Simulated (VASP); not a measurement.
# CoO (I4/mmm) in VASP: further runs

Runs on CoO. Level: PBEsol+U. Tasks: single point.

All numbers are computed with VASP 6.6.1; they aren't measurements. Logs are shortened: lines on timing, memory, paths and dates and some standing lists are left out, and cuts for length are marked.

### Step 1. The cell of the first run

The structure is tetragonal, space group I4/mmm (No. 139). The conventional cell has a = 3.016 Å, b = 3.016 Å, c = 4.215 Å, α = 90.00°, β = 90.00°, γ = 90.00°. Co (site symmetry 4/mmm) has 6 O at 2.11 to 2.13 Å within 2.8 Å. Within 2.8 Å of O (site symmetry 4/mmm) lie 6 Co at 2.11 to 2.13 Å.

### Step 2. Single point, PBEsol+U, collinear spin, antiferromagnetic start

Contents of INCAR:

```
SYSTEM = CoO
ALGO = Normal
EDIFF = 1E-6
ENCUT = 600
GGA = PS
GGA_COMPAT = .False.
ISIF = 2
ISMEAR = 0
ISPIN = 2
LASPH = .True.
LCHARG = .False.
LDAU = .True.
LDAUJ = 0 0
LDAUL = 2 -1
LDAUPRINT = 1
LDAUTYPE = 2
LDAUU = 7 0
LMAXMIX = 4
LORBIT = 11
LREAL = .False.
LWAVE = .False.
MAGMOM = 2.9 -2.9 -0.05 0.05
NBANDS = 27
NELM = 200
PREC = Accurate
SIGMA = 0.05
```

Contents of KPOINTS:

```
k-points
0
Gamma
  8 8 8
  0 0 0
```

Contents of POSCAR:

```
CoO
1.0
    0.0000000000      3.0160008800      0.0000000000
    3.0160008800      0.0000000000      0.0000000000
    3.0160008800      3.0160008800     -4.2145007200
Co O
2 2
Direct
    0.0000000000      0.0000000000      0.0000000000
    0.0000000000      0.0000000000      0.5000000000
    0.5000000000      0.5000000000      0.5000000000
    0.5000000000      0.5000000000      0.0000000000
```

Potentials or basis: VASP PAW PBE potentials, release 64 (Co, O).

Command:

```bash
$ cat potpaw_PBE.64/Co/POTCAR potpaw_PBE.64/O/POTCAR > POTCAR
$ mpirun -np 1 vasp_std > vasp.out
```

OUTCAR:

```text
SYSTEM = CoO
   EDIFF = 1E-6
   ENCUT = 600
   GGA = PS
   ISIF = 2
   ISMEAR = 0
   ISPIN = 2
   LASPH = .True.
   LORBIT = 11
   LREAL = .False.
   NELM = 200
   PREC = Accurate

 ion  position               nearest neighbor table
   1  0.000  0.000  0.000-   3 2.11   3 2.11   4 2.13   4 2.13   4 2.13   4 2.13   2 3.00   2 3.00
                             2 3.00   2 3.00   2 3.00   2 3.00   2 3.00   2 3.00
   2  0.000  0.000  0.500-   4 2.11   4 2.11   3 2.13   3 2.13   3 2.13   3 2.13   1 3.00   1 3.00
                             1 3.00   1 3.00   1 3.00   1 3.00   1 3.00   1 3.00
   3  0.500  0.500  0.500-   1 2.11   1 2.11   2 2.13   2 2.13   2 2.13   2 2.13
   4  0.500  0.500  0.000-   2 2.11   2 2.11   1 2.13   1 2.13   1 2.13   1 2.13

  LATTYP: Found a simple tetragonal cell.
 ALAT       =     3.0160008800
 C/A-ratio  =     1.3973804676

  Lattice vectors:

 A1 = (   0.0000000000,   3.0160008800,   0.0000000000)
 A2 = (   3.0160008800,   0.0000000000,   0.0000000000)
 A3 = (   0.0000000000,   0.0000000000,  -4.2145007200)

Analysis of symmetry for initial positions (statically):
=====================================================================
 Subroutine PRICEL returns following result:

  LATTYP: Found a body centered tetragonal cell.
 ALAT       =     3.0160008800
 C/A-ratio  =     1.3973804676
[... 12 lines left out ...]
 Subroutine GETGRP returns: Found 16 space group operations
 (whereof 16 operations were pure point group operations)
 out of a pool of 16 trial point group operations.

The static configuration has the point symmetry D_4h.

Analysis of symmetry for dynamics (positions and initial velocities):
=====================================================================
 Subroutine PRICEL returns following result:

  LATTYP: Found a body centered tetragonal cell.
 ALAT       =     3.0160008800
 C/A-ratio  =     1.3973804676
[... 12 lines left out ...]
 Subroutine GETGRP returns: Found 16 space group operations
 (whereof 16 operations were pure point group operations)
 out of a pool of 16 trial point group operations.

The dynamic configuration has the point symmetry D_4h.

Analysis of structural, dynamic, and magnetic symmetry:
=====================================================================
 Subroutine PRICEL returns following result:

  LATTYP: Found a body centered tetragonal cell.
 ALAT       =     3.0160008800
 C/A-ratio  =     1.3973804676
[... 12 lines left out ...]
 Subroutine GETGRP returns: Found 16 space group operations
 (whereof 16 operations were pure point group operations)
 out of a pool of 16 trial point group operations.

The overall configuration has the point symmetry D_4h.

 Subroutine INISYM returns: Found 16 space group operations
 (whereof 16 operations are pure point group operations),
 and found     2 'primitive' translations

----------------------------------------------------------------------------------------

                                     Primitive cell

  volume of cell :      19.1681

  direct lattice vectors                    reciprocal lattice vectors
    -1.508000440  1.508000440  2.107250360     0.000000000  0.331564890  0.237276030
     1.508000440 -1.508000440  2.107250360     0.331564890  0.000000000  0.237276030
     1.508000440  1.508000440 -2.107250360     0.331564890  0.331564890  0.000000000

  length of vectors
[... 143 lines left out ...]
  0.0000 -0.0000  0.0000  0.9757  0.0000
  0.0000 -0.0000 -0.0000  0.0000  0.0263

 occupancies and eigenvectors

  o =  0.0263  v =  0.0000  0.0000  0.0000  0.0000  0.0000  0.0000 -0.0000  0.0000  0.0000 -1.0000      0.0000  0.0000  0.0000  0.0000  0.0000  0.0000  0.0000  0.0000  0.0000  0.0000
  o =  0.0934  v =  0.0000  0.0000  0.0000  0.0000  0.0000  0.0000 -0.0000  1.0000 -0.0000  0.0000      0.0000  0.0000  0.0000  0.0000  0.0000  0.0000  0.0000  0.0000  0.0000  0.0000
  o =  0.1134  v =  0.0000  0.0000  0.0000  0.0000  0.0000  1.0000  0.0000  0.0000  0.0000  0.0000      0.0000  0.0000  0.0000  0.0000  0.0000  0.0000  0.0000  0.0000  0.0000  0.0000
  o =  0.9757  v =  0.0000  0.0000  0.0000  0.0000  0.0000  0.0000  0.4575 -0.0000 -0.8892 -0.0000      0.0000  0.0000  0.0000  0.0000  0.0000  0.0000  0.0000  0.0000  0.0000  0.0000
  o =  0.9757  v =  0.0000  0.0000  0.0000  0.0000  0.0000  0.0000  0.8892 -0.0000  0.4575 -0.0000      0.0000  0.0000  0.0000  0.0000  0.0000  0.0000  0.0000  0.0000  0.0000  0.0000
  o =  0.9807  v =  0.0000 -0.7133  0.0000 -0.7009  0.0000  0.0000  0.0000  0.0000  0.0000  0.0000      0.0000  0.0000  0.0000  0.0000  0.0000  0.0000  0.0000  0.0000  0.0000  0.0000
  o =  0.9807  v =  0.0000 -0.7009  0.0000  0.7133  0.0000  0.0000  0.0000  0.0000  0.0000  0.0000      0.0000  0.0000  0.0000  0.0000  0.0000  0.0000  0.0000  0.0000  0.0000  0.0000
  o =  0.9813  v =  0.0000 -0.0000 -0.0000  0.0000 -1.0000  0.0000  0.0000  0.0000  0.0000  0.0000      0.0000  0.0000  0.0000  0.0000  0.0000  0.0000  0.0000  0.0000  0.0000  0.0000
  o =  1.0324  v =  1.0000  0.0000  0.0000  0.0000  0.0000  0.0000  0.0000  0.0000  0.0000  0.0000      0.0000  0.0000  0.0000  0.0000  0.0000  0.0000  0.0000  0.0000  0.0000  0.0000
  o =  1.0344  v =  0.0000  0.0000  1.0000  0.0000 -0.0000  0.0000  0.0000  0.0000  0.0000  0.0000      0.0000  0.0000  0.0000  0.0000  0.0000  0.0000  0.0000  0.0000  0.0000  0.0000

atom =   2  type =  1  l = 2

 onsite density matrix

spin component  1

  0.1134 -0.0000 -0.0000  0.0000  0.0000
 -0.0000  0.9757  0.0000 -0.0000 -0.0000
 -0.0000  0.0000  0.0934 -0.0000  0.0000
  0.0000 -0.0000 -0.0000  0.9757 -0.0000
  0.0000 -0.0000  0.0000 -0.0000  0.0263

spin component  2

  1.0324  0.0000  0.0000  0.0000 -0.0000
  0.0000  0.9807  0.0000 -0.0000 -0.0000
  0.0000  0.0000  1.0344  0.0000 -0.0000
  0.0000 -0.0000  0.0000  0.9807  0.0000
 -0.0000 -0.0000 -0.0000  0.0000  0.9813

 occupancies and eigenvectors

  o =  0.0263  v =  0.0000  0.0000  0.0000 -0.0000 -1.0000  0.0000  0.0000  0.0000  0.0000  0.0000      0.0000  0.0000  0.0000  0.0000  0.0000  0.0000  0.0000  0.0000  0.0000  0.0000
  o =  0.0934  v =  0.0000 -0.0000 -1.0000  0.0000 -0.0000  0.0000  0.0000  0.0000  0.0000  0.0000      0.0000  0.0000  0.0000  0.0000  0.0000  0.0000  0.0000  0.0000  0.0000  0.0000
  o =  0.1134  v =  1.0000  0.0000  0.0000  0.0000  0.0000  0.0000  0.0000  0.0000  0.0000  0.0000      0.0000  0.0000  0.0000  0.0000  0.0000  0.0000  0.0000  0.0000  0.0000  0.0000
  o =  0.9757  v =  0.0000 -0.9474  0.0000 -0.3200 -0.0000  0.0000  0.0000  0.0000  0.0000  0.0000      0.0000  0.0000  0.0000  0.0000  0.0000  0.0000  0.0000  0.0000  0.0000  0.0000
  o =  0.9757  v =  0.0000 -0.3200  0.0000  0.9474 -0.0000  0.0000  0.0000  0.0000  0.0000  0.0000      0.0000  0.0000  0.0000  0.0000  0.0000  0.0000  0.0000  0.0000  0.0000  0.0000
  o =  0.9807  v =  0.0000  0.0000  0.0000  0.0000  0.0000  0.0000  0.0403  0.0000 -0.9992  0.0000      0.0000  0.0000  0.0000  0.0000  0.0000  0.0000  0.0000  0.0000  0.0000  0.0000
  o =  0.9807  v =  0.0000  0.0000  0.0000  0.0000  0.0000  0.0000  0.9992  0.0000  0.0403 -0.0000      0.0000  0.0000  0.0000  0.0000  0.0000  0.0000  0.0000  0.0000  0.0000  0.0000
  o =  0.9813  v =  0.0000  0.0000  0.0000  0.0000  0.0000  0.0000  0.0000 -0.0000  0.0000  1.0000      0.0000  0.0000  0.0000  0.0000  0.0000  0.0000  0.0000  0.0000  0.0000  0.0000
  o =  1.0324  v =  0.0000  0.0000  0.0000  0.0000  0.0000  1.0000  0.0000  0.0000  0.0000  0.0000      0.0000  0.0000  0.0000  0.0000  0.0000  0.0000  0.0000  0.0000  0.0000  0.0000
  o =  1.0344  v =  0.0000  0.0000  0.0000  0.0000  0.0000  0.0000 -0.0000  1.0000 -0.0000  0.0000      0.0000  0.0000  0.0000  0.0000  0.0000  0.0000  0.0000  0.0000  0.0000  0.0000

 number of electron      30.0000011 magnetization       0.0000000

 Free energy of the ion-electron system (eV)
  ---------------------------------------------------
  ext. energy  EPLUGINS =         0.00000000
  ---------------------------------------------------
  free energy    TOTEN  =       -24.10198927 eV

  energy without entropy =      -24.10198927  energy(sigma->0) =      -24.10198927

 E-fermi :   7.2618     XC(G=0): -12.6342

 val. band max:        7.0107195696   @ k =   0.5000   0.0000   0.0000
 cond. band min:       9.0291022062   @ k =   0.0000   0.0000   0.0000
 fundamental gap:      2.0183826366
 Fermi energy:         7.2618465982

 spin component 1

 k-point     1 :       0.0000    0.0000    0.0000
  band No.  band energies     occupation
      1     -11.7727      1.00000
      2     -10.4644      1.00000
      3      -0.2024      1.00000
      4       0.2466      1.00000
      5       1.5519      1.00000
      6       1.6085      1.00000
[... 1433 lines left out ...]
     26      24.0191      0.00000
     27      25.0266      0.00000

 [... further k-points ...]

------------------------ aborting loop because EDIFF is reached ----------------------------------------

  FORCE on cell =-STRESS in cart. coord.  units (eV):
  Direction    XX          YY          ZZ          XY          YZ          ZX
  --------------------------------------------------------------------------------------
  -------------------------------------------------------------------------------------
  Total       -2.1320084     -2.1320084      1.1786166      0.0000000     -0.0000000     -0.0000000
  in kB      -89.1026099    -89.1026099     49.2576921      0.0000000     -0.0000000     -0.0000000
  external PRESSURE =     -42.9825092 kB  Pullay stress =       0.0000000 kB

 VOLUME and BASIS-vectors are now :
 -----------------------------------------------------------------------------
  energy-cutoff  :      600.00
  volume of cell :       38.34
      direct lattice vectors                 reciprocal lattice vectors
     0.000000000  3.016000880  0.000000000     0.000000000  0.331564890  0.237276030
     3.016000880  0.000000000  0.000000000     0.331564890  0.000000000  0.237276030
     3.016000880  3.016000880 -4.214500720     0.000000000  0.000000000 -0.237276030

 POSITION                                       TOTAL-FORCE (eV/Angst)
 -----------------------------------------------------------------------------------
      0.00000      0.00000      0.00000        -0.000000      0.000000     -0.000000
      1.50800      1.50800     -2.10725        -0.000000      0.000000      0.000000
      3.01600      3.01600     -2.10725        -0.000000     -0.000000     -0.000000
      1.50800      1.50800      0.00000         0.000000     -0.000000     -0.000000
 -----------------------------------------------------------------------------------
    total drift:                               -0.000000      0.000000      0.000000

  FREE ENERGIE OF THE ION-ELECTRON SYSTEM (eV)
  ---------------------------------------------------
  free  energy   TOTEN  =       -24.1019892667 eV

  energy  without entropy=      -24.1019892667  energy(sigma->0) =      -24.10198927

 total charge

# of ion       s       p       d       tot
------------------------------------------
    1        0.313   0.386   7.166   7.865
    2        0.313   0.386   7.166   7.865
    3        1.539   3.464   0.000   5.003
    4        1.539   3.464   0.000   5.003
--------------------------------------------------
tot          3.704   7.699  14.332  25.736

 magnetization (x)

# of ion       s       p       d       tot
------------------------------------------
    1        0.023   0.021   2.819   2.864
    2       -0.023  -0.021  -2.819  -2.864
    3       -0.006  -0.063   0.000  -0.069
    4        0.006   0.063   0.000   0.069
--------------------------------------------------
tot          0.000   0.000   0.000   0.000
```

It took 3.4 min on 1 thread of Oxide Virtual Turin-like, shared host; peak memory 0.25 GiB.

What came out:

| Item | Value |
| --- | --- |
| Free energy | -24.1020 eV |
| Pressure | -4.3 GPa |
| Band gap on the k mesh | 2.02 eV |
| Net moment | 0.00 μB per cell |
| Site moments | Co +2.86, -2.86; O -0.07, +0.07 μB |
| Valence electrons inside the program's atomic spheres | Co 7.87; O 5.00 |

Stress tensor (GPa, compression positive):
```
-8.91  0.00  0.00
 0.00 -8.91  0.00
 0.00  0.00  4.93
```

Eigenvalues of the final occupation matrices:
```
    site  spin  trace               eigenvalues
site 1 d     1   5.01  0.98 0.98 0.98 1.03 1.03
site 1 d     2   2.18  0.03 0.09 0.11 0.98 0.98
site 2 d     1   2.18  0.03 0.09 0.11 0.98 0.98
site 2 d     2   5.01  0.98 0.98 0.98 1.03 1.03
```

Caveat: the stress differs along the axes, from -9 to 5 GPa; the PAW data sets were made with another functional, which shifts forces and pressure a little. A k mesh can miss the band edges.

(Part 1 of 2 ends here.)
